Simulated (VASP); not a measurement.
# MgTe (P6_3mc) in VASP: a series of runs

The runs below take MgTe through band structure, with PBEsol.

All numbers are computed with VASP 6.6.1; they aren't measurements. Logs are shortened: lines on timing, memory, paths and dates and some standing lists are left out, and cuts for length are marked.

## Step 1: The cell of the first run

The structure is hexagonal, space group P6_3mc (No. 186). Conventional cell: a = 4.520 Å, b = 4.520 Å, c = 7.330 Å, α = 90.00°, β = 90.00°, γ = 120.00°. Within 3.6 Å of Te (site symmetry 3m) lie 4 Mg at 2.74 to 2.82 Å. Within 3.6 Å of Mg (site symmetry 3m) lie 4 Te at 2.74 to 2.82 Å.

## Step 2: Band structure, PBEsol, non-collinear spin, zero start, spin-orbit coupling

INCAR reads:

```
SYSTEM = MgTe
GGA      = PS             ! functional
LSORBIT  = .TRUE.         ! spin-orbit coupling
MAGMOM   = 0 0 0 0 0 0 0 0 0 0 0 0 ! initial moments
LORBIT   = 11             ! projections on sites
ISMEAR   = 0              ! smearing method
SIGMA    = 0.03           ! smearing width, eV
LWAVE    = .FALSE.        ! write WAVECAR
LCHARG   = .FALSE.        ! write CHGCAR
NBANDS   = 44             ! bands
PREC     = Accurate       ! precision mode
LASPH    = .TRUE.         ! aspherical terms in the spheres
LREAL    = .FALSE.        ! projectors in reciprocal space
ALGO     = Normal         ! electronic algorithm
EDIFF    = 1E-6           ! SCF threshold, eV
NELM     = 200            ! most SCF steps
GGA_COMPAT= .FALSE.      
ENCUT    = 230            ! plane-wave cutoff, eV
EFERMI   = MIDGAP
```

KPOINTS reads:

```
Automatic mesh
0
Gamma
  5 5 3
  0 0 0
```

KPOINTS_OPT reads:

```
path GMKGALHA,LM,KH
12
line-mode
reciprocal
 0.0000000000  0.0000000000  0.0000000000  G
 0.5000000000  0.0000000000  0.0000000000  M

 0.5000000000  0.0000000000  0.0000000000  M
 0.3333333333  0.3333333333  0.0000000000  K

 0.3333333333  0.3333333333  0.0000000000  K
 0.0000000000  0.0000000000  0.0000000000  G

 0.0000000000  0.0000000000  0.0000000000  G
 0.0000000000  0.0000000000  0.5000000000  A

 0.0000000000  0.0000000000  0.5000000000  A
 0.5000000000  0.0000000000  0.5000000000  L

 0.5000000000  0.0000000000  0.5000000000  L
 0.3333333333  0.3333333333  0.5000000000  H

 0.3333333333  0.3333333333  0.5000000000  H
 0.0000000000  0.0000000000  0.5000000000  A

 0.5000000000  0.0000000000  0.5000000000  L
 0.5000000000  0.0000000000  0.0000000000  M

 0.3333333333  0.3333333333  0.0000000000  K
 0.3333333333  0.3333333333  0.5000000000  H
```

POSCAR reads:

```
MgTe
1.0
    4.5200000000      0.0000000000      0.0000000000
   -2.2600000000      3.9144348251      0.0000000000
    0.0000000000      0.0000000000      7.3300000000
Te Mg
2 2
Direct
    0.6666666667      0.3333333333      0.8850000000
    0.3333333333      0.6666666667      0.3850000000
    0.6666666667      0.3333333333      0.5000000000
    0.3333333333      0.6666666667      0.0000000000
```

Potentials or basis: VASP PAW PBE potentials, release 64 (Te, Mg).

On the command line:

```console
> cat potpaw_PBE.64/Te/POTCAR potpaw_PBE.64/Mg/POTCAR > POTCAR
> mpirun -np 1 vasp_ncl > vasp.out
```

OUTCAR:

```text
SYSTEM = MgTe
   GGA = PS
   LSORBIT = .TRUE.
   LORBIT = 11
   ISMEAR = 0
   PREC = Accurate
   LASPH = .TRUE.
   LREAL = .FALSE.
   EDIFF = 1E-6
   NELM = 200
   ENCUT = 230
   EFERMI = MIDGAP

 Found     15 irreducible k-points:

 Following reciprocal coordinates:
            Coordinates               Weight
  0.000000  0.000000  0.000000      1.000000
  0.200000  0.000000  0.000000      6.000000
  0.400000 -0.000000  0.000000      6.000000
  0.200000  0.200000  0.000000      6.000000
  0.400000  0.200000  0.000000      6.000000
  0.000000  0.000000  0.333333      1.000000
   k-points           NKPTS =     15   k-points in BZ     NKDIM =     15   number of bands    NBANDS=     44
   number of dos      NEDOS =    301   number of ions     NIONS =      4
   total plane-waves  NPLWV =  20736
   dimension x,y,z NGX =    24 NGY =   24 NGZ =   36
   dimension x,y,z NGXF=    48 NGYF=   48 NGZF=   72
   ions per type =               2   2
   NGX,Y,Z   is equivalent  to a cutoff of   8.83,  8.83,  8.16 a.u.
   NGXF,Y,Z  is equivalent  to a cutoff of  17.65, 17.65, 16.33 a.u.
 SYSTEM =  MgTe
   PREC   = accura    normal or accurate (medium, high low for compatibility)
   ISTART =      0    job   : 0-new  1-cont  2-samecut
   ICHARG =      2    charge: 1-file 2-atom 10-const
   ISPIN  =      1    spin polarized calculation?
   LNONCOLLINEAR =      T non collinear calculations
   LSORBIT =      T    spin-orbit coupling
   LASPH  =      T    aspherical Exc in radial PAW
   ENCUT  =  230.0 eV  16.90 Ry    4.11 a.u.   5.59  5.59  9.06*2*pi/ulx,y,z
   NELM   =    200;   NELMIN=  2; NELMDL= -5     # of ELM steps
   EDIFF  = 0.1E-05   stopping-criterion for ELM
   LREAL  =      F    real-space projection
   EDIFFG = 0.1E-04   stopping-criterion for IOM
   NSW    =      0    number of steps for IOM
   IBRION =     -1    ionic relax: 0-MD 1-quasi-New 2-CG
   NFREE  =      0    steps in history (QN), initial steepest desc. (CG)
   ISIF   =      2    stress and relaxation
   ISYM   =      2    0-nonsym 1-usesym 2-fastsym
   POTIM  = 0.5000    time-step for ionic-motion
   TEBEG  =    0.0;   TEEND  =   0.0 temperature during run

   SCALEE = 1.0000    scale energy and forces
   PSTRESS=    0.0 pullay stress
   NELECT =      16.0000    total number of electrons
   NUPDOWN=      -1.0000    fix difference up-down
   EMIN   =  10.00;   EMAX   =-10.00  energy-range for DOS
   EFERMI =   0.00;   METHOD = MIDGAP
   ISMEAR =     0;   SIGMA  =   0.03  broadening in eV -4-tet -1-fermi 0-gaus
   EFERMI_NEDOS =   21; number of points for ismear=-14 and -15
   IALGO  =     38    algorithm
   IMIX   =      4    mixing-type and parameters
     AMIX     =   0.40;   BMIX     =  1.00
     AMIX_MAG =   1.60;   BMIX_MAG =  1.00
  volume/ion in A,a.u.               =      32.42       218.80
  Fermi-wavevector in a.u.,A,eV,Ry     =   0.814975  1.540080  9.036777  0.664184
  Thomas-Fermi vector in A             =   1.924979
   LORBIT       =     11    0 simple, 1 ext, 2 COOP (PROOUT), +10 PAW based schemes
   GGA     = PS    functional components
   LHFCALC =     F    Hartree Fock is set to
   AEXX    =    0.0000 exact exchange contribution
   IVDW    =     0    specifies the selected vdW correction
   LEPSILON=     F    determine dielectric tensor
   LRPA    =     F    only Hartree local field effects (RPA)

   CSHIFT  =0.1000    complex shift for real part using Kramers Kronig

   OMEGAMAX=  -1.0    maximum frequency
 Gauss-broadening in eV      SIGMA  =   0.03
  energy-cutoff  :      230.00
  volume of cell :      129.69
 maximum number of plane-waves:      2078
 NGX is ok and might be reduce to    24
   NGX = 11   NGY = 11   NGZ = 19

 number of electron      16.0000002 magnetization       0.0000000      0.0000000      0.0000000

 number of electron      16.0000002 magnetization      -0.0000000     -0.0000000     -0.0000000

 number of electron      16.0000002 magnetization       0.0000000      0.0000000     -0.0000000

 number of electron      16.0000002 magnetization       0.0000000     -0.0000000     -0.0000000

 Free energy of the ion-electron system (eV)
  ---------------------------------------------------
  ext. energy  EPLUGINS =         0.00000000
  ---------------------------------------------------
  free energy    TOTEN  =       -13.92694627 eV

  energy without entropy =      -13.92694627  energy(sigma->0) =      -13.92694627

 E-fermi :   3.5300     XC(G=0):  -8.1417

 val. band max:        2.4251267656   @ k =   0.0000   0.0000   0.0000
 cond. band min:       4.6348377155   @ k =   0.0000   0.0000   0.0000
 fundamental gap:      2.2097109499
 Fermi energy:         3.5299822405

 k-point     1 :       0.0000    0.0000    0.0000
  band No.  band energies     occupation
      1      -8.2810      1.00000
      2      -8.2810      1.00000
      3      -7.6211      1.00000
      4      -7.6211      1.00000
      5      -1.2805      1.00000
      6      -1.2805      1.00000
[... 20 lines left out ...]
     27       8.3168      0.00000
     28       8.3168      0.00000
[... 125 lines left out ...]
 k-point     6 :       0.0000    0.0000    0.3333
  band No.  band energies     occupation
      1      -8.1373      1.00000
      2      -8.1373      1.00000
      3      -7.8107      1.00000
      4      -7.8107      1.00000
      5      -0.6647      1.00000
      6      -0.6647      1.00000
[... 20 lines left out ...]
     27       7.8677      0.00000
     28       7.8677      0.00000

 [... further k-points ...]

 [bands above 28 left out]

------------------------ aborting loop because EDIFF is reached ----------------------------------------

  FORCE on cell =-STRESS in cart. coord.  units (eV):
  Direction    XX          YY          ZZ          XY          YZ          ZX
  --------------------------------------------------------------------------------------
  -------------------------------------------------------------------------------------
  Total        1.3884081      1.3884081      0.2344403      0.0000000      0.0000000      0.0000000
  in kB       17.1520578     17.1520578      2.8962184      0.0000000      0.0000000      0.0000000
  external PRESSURE =      12.4001113 kB  Pullay stress =       0.0000000 kB

 VOLUME and BASIS-vectors are now :
 -----------------------------------------------------------------------------
  energy-cutoff  :      230.00
  volume of cell :      129.69
      direct lattice vectors                 reciprocal lattice vectors
     4.520000000  0.000000000  0.000000000     0.221238938  0.127732360  0.000000000
    -2.260000000  3.914434825  0.000000000     0.000000000  0.255464721  0.000000000
     0.000000000  0.000000000  7.330000000     0.000000000  0.000000000  0.136425648

 POSITION                                       TOTAL-FORCE (eV/Angst)
 -----------------------------------------------------------------------------------
      2.26000      1.30481      6.48705         0.000000     -0.000000     -0.226502
     -0.00000      2.60962      2.82205        -0.000000      0.000000     -0.226502
      2.26000      1.30481      3.66500        -0.000000      0.000000      0.226502
     -0.00000      2.60962      0.00000         0.000000     -0.000000      0.226502
 -----------------------------------------------------------------------------------
    total drift:                                0.000000      0.000000      0.001166

  FREE ENERGIE OF THE ION-ELECTRON SYSTEM (eV)
  ---------------------------------------------------
  free  energy   TOTEN  =       -13.9269462695 eV

  energy  without entropy=      -13.9269462695  energy(sigma->0) =      -13.92694627

 Spin-Orbit-Coupling matrix elements

 Ion:    1  E_soc:     -0.1793933
 l=   1
     0.0000000    -0.0299149    -0.0297316
    -0.0299149     0.0000000    -0.0299149
    -0.0297316    -0.0299149     0.0000000
 l=   2
     0.0000000    -0.0000065     0.0000000    -0.0000065    -0.0000433
    -0.0000065     0.0000000    -0.0000319    -0.0000021    -0.0000065
     0.0000000    -0.0000319     0.0000000    -0.0000319     0.0000000
    -0.0000065    -0.0000021    -0.0000319     0.0000000    -0.0000065
    -0.0000433    -0.0000065     0.0000000    -0.0000065     0.0000000
 l=   3
     0.0000000     0.0000000     0.0000000     0.0000000     0.0000000     0.0000000     0.0000000
     0.0000000     0.0000000     0.0000000     0.0000000     0.0000000     0.0000000     0.0000000
     0.0000000     0.0000000     0.0000000     0.0000000     0.0000000     0.0000000     0.0000000
     0.0000000     0.0000000     0.0000000     0.0000000     0.0000000     0.0000000     0.0000000
     0.0000000     0.0000000     0.0000000     0.0000000     0.0000000     0.0000000     0.0000000
     0.0000000     0.0000000     0.0000000     0.0000000     0.0000000     0.0000000     0.0000000
     0.0000000     0.0000000     0.0000000     0.0000000     0.0000000     0.0000000     0.0000000

 Ion:    2  E_soc:     -0.1793933
 l=   1
     0.0000000    -0.0299149    -0.0297316
    -0.0299149     0.0000000    -0.0299149
    -0.0297316    -0.0299149     0.0000000
 l=   2
     0.0000000    -0.0000065     0.0000000    -0.0000065    -0.0000433
    -0.0000065     0.0000000    -0.0000319    -0.0000021    -0.0000065
     0.0000000    -0.0000319     0.0000000    -0.0000319     0.0000000
    -0.0000065    -0.0000021    -0.0000319     0.0000000    -0.0000065
    -0.0000433    -0.0000065     0.0000000    -0.0000065     0.0000000
 l=   3
     0.0000000     0.0000000     0.0000000     0.0000000     0.0000000     0.0000000     0.0000000
     0.0000000     0.0000000     0.0000000     0.0000000     0.0000000     0.0000000     0.0000000
     0.0000000     0.0000000     0.0000000     0.0000000     0.0000000     0.0000000     0.0000000
     0.0000000     0.0000000     0.0000000     0.0000000     0.0000000     0.0000000     0.0000000
     0.0000000     0.0000000     0.0000000     0.0000000     0.0000000     0.0000000     0.0000000
     0.0000000     0.0000000     0.0000000     0.0000000     0.0000000     0.0000000     0.0000000
     0.0000000     0.0000000     0.0000000     0.0000000     0.0000000     0.0000000     0.0000000
[... 21 lines left out ...]
 Ion:    4  E_soc:     -0.0001641
 l=   1
     0.0000000    -0.0000262    -0.0000293
    -0.0000262     0.0000000    -0.0000262
    -0.0000293    -0.0000262     0.0000000
 l=   2
     0.0000000    -0.0000000     0.0000000    -0.0000000    -0.0000001
    -0.0000000     0.0000000    -0.0000001     0.0000000    -0.0000000
     0.0000000    -0.0000001     0.0000000    -0.0000001     0.0000000
    -0.0000000     0.0000000    -0.0000001     0.0000000    -0.0000000
    -0.0000001    -0.0000000     0.0000000    -0.0000000     0.0000000
 l=   3
     0.0000000     0.0000000     0.0000000     0.0000000     0.0000000     0.0000000     0.0000000
     0.0000000     0.0000000     0.0000000     0.0000000     0.0000000     0.0000000     0.0000000
     0.0000000     0.0000000     0.0000000     0.0000000     0.0000000     0.0000000     0.0000000
     0.0000000     0.0000000     0.0000000     0.0000000     0.0000000     0.0000000     0.0000000
     0.0000000     0.0000000     0.0000000     0.0000000     0.0000000     0.0000000     0.0000000
     0.0000000     0.0000000     0.0000000     0.0000000     0.0000000     0.0000000     0.0000000
     0.0000000     0.0000000     0.0000000     0.0000000     0.0000000     0.0000000     0.0000000

 total charge

# of ion       s       p       d       tot
------------------------------------------
    1        1.338   2.173   0.010   3.521
    2        1.338   2.173   0.010   3.521
    3        0.176   0.137   0.025   0.338
    4        0.176   0.137   0.025   0.338
--------------------------------------------------
tot          3.028   4.620   0.070   7.718

 magnetization (x)

# of ion       s       p       d       tot
------------------------------------------
    1       -0.000  -0.000  -0.000  -0.000
    2       -0.000   0.000   0.000   0.000
    3        0.000   0.000  -0.000   0.000
    4        0.000  -0.000   0.000  -0.000
--------------------------------------------------
tot          0.000  -0.000   0.000  -0.000

 magnetization (y)

# of ion       s       p       d       tot
------------------------------------------
    1        0.000   0.000   0.000   0.000
    2        0.000   0.000   0.000   0.000
    3        0.000   0.000   0.000   0.000
    4        0.000   0.000  -0.000  -0.000
--------------------------------------------------
tot          0.000   0.000  -0.000   0.000

 magnetization (z)

# of ion       s       p       d       tot
------------------------------------------
    1        0.000   0.000   0.000   0.000
    2        0.000   0.000  -0.000  -0.000
    3       -0.000  -0.000   0.000  -0.000
    4       -0.000  -0.000   0.000  -0.000
--------------------------------------------------
tot         -0.000  -0.000   0.000  -0.000
```

Wall time 1.7 min (1 thread of Intel Xeon 6975P-C (Granite Rapids), shared host); peak memory 0.26 GiB.

What came out:

```yaml
Free_energy: -13.9269 eV
Pressure: 1.2 GPa
Largest_force: 0.227 eV/Å
Net_moment: 0.00 μB per cell
Valence_electrons_inside_the_program's_atomic_spheres: Te 3.52; Mg 0.34
```

Forces on the atoms (eV/Å):
```
Te   0.000  0.000 -0.227
Te   0.000  0.000 -0.227
Mg   0.000  0.000  0.227
Mg   0.000  0.000  0.227
```

Moments on the atoms (μB; x, y, z):
```
Te  0.00 0.00 0.00
Te  0.00 0.00 0.00
Mg  0.00 0.00 0.00
Mg  0.00 0.00 0.00
```

Caveat: the cutoff is under 1.25 times the usual one of these potentials, so pressure, stress and relaxed cells hold a basis-set (Pulay) error; the PAW data sets were made with another functional, which shifts forces and pressure a little.

[end of part 1 of 2]
